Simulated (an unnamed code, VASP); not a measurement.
## One calculation of CuO, two programs

File INCAR:

```
PREC = Accurate ; ENCUT = 820
EDIFF = 1E-6 ; ISMEAR = 0
SIGMA = 0.1 ; LREAL = F
LASPH = T ; NELM = 120
ALGO = Normal ; ISIF = 2
LWAVE = F ; LCHARG = T
GGA = PS ; LELF = T
LVHAR = T ; NBANDS = 33
GGA_COMPAT = F
```

KPOINTS

```
Automatic mesh
0
Gamma
  16 16 8
```

POSCAR

```
CuO
1.0
    2.3446500000     -1.7134000000      0.0000000000
    2.3446500000      1.7134000000      0.0000000000
   -0.8605500000      0.0000000000      5.0594400000
Cu O
2 2
Direct
    0.0032000000      0.4968000000      0.0000000000
    0.4968000000      0.0032000000      0.5000000000
    0.5714000000      0.4056000000      0.2537000000
    0.4056000000      0.5714000000      0.7537000000
```

Input for the unnamed code:

```yaml
crystal:
  lattice:
    - [2.34465, -1.7134, 0.0]
    - [2.34465, 1.7134, 0.0]
    - [-0.86055, 0.0, 5.05944]
  atoms:
    - { symbol: Cu, position: [0.0032, 0.4968, 0.0] }
    - { symbol: Cu, position: [0.4968, 0.0032, 0.5] }
    - { symbol: O, position: [0.5714, 0.4056, 0.2537] }
    - { symbol: O, position: [0.4056, 0.5714, 0.7537] }
basis:
  ecutwfc: 420
kpoints:
  mp_grid: { grid: [16, 16, 8] }
hamiltonian:
  xc: pbesol
scf:
  occupations: { method: gaussian, width: 0.1 }
output:
  forces: true
  stress: true
  eigenvalues: true
  populations: true
  write_density: true
  write_potential: true
  elf: true
  volumetric_format: npy
```

Alike in both runs: task single point; functional PBEsol; k mesh 16 × 16 × 8; occupations gaussian, width 0.1 eV; no spin polarisation.

```csv
,VASP,unnamed code
version,VASP 6.6.1,unnamed code
potentials or method,"VASP PAW PBE potentials, release 64 (Cu_sv_GW, O)","scalar-relativistic, plane waves, PAW"
plane-wave cutoff (eV),820,420
valence electrons in the cell,50,50
```

```csv
,VASP,unnamed code,unnamed code less VASP
gap on the k mesh at the Fermi level (eV),none,none,-
pressure (GPa),-3.5,-2.7,+0.75
"traceless stress, the component that is largest in VASP (GPa)",2.22,2.27,+0.043
rms of the force components (eV/Å),0.428,0.425,-0.0036
```

VASP's potentials were made for PBE, not for PBEsol. Atom by atom the forces differ by 0.006 eV/Å (rms over components). A gap of «none» marks a metal or a gap that the smearing closes. With one functional, cell and mesh, what is left measures potentials, basis and numerics.

How long it took:

|  | unnamed code | VASP |
| --- | --- | --- |
| wall time | 97 s | not given |
| run on | 1 thread | 1 core |
| processor | Arm Neoverse V1 | Intel Xeon 6975P-C (Granite Rapids) |
| launch command | `dft run input.yaml --threads 1 --pin off --max-ram 2560MiB --backend cpu --events-out ev --progress --plain --runs-dir out` | `mpirun -np 1 vasp_std > vasp.out` |

Each time is that of a single run on a shared host, so it is rough. A run may also have computed things that aren't shown. The unnamed code was a development build.
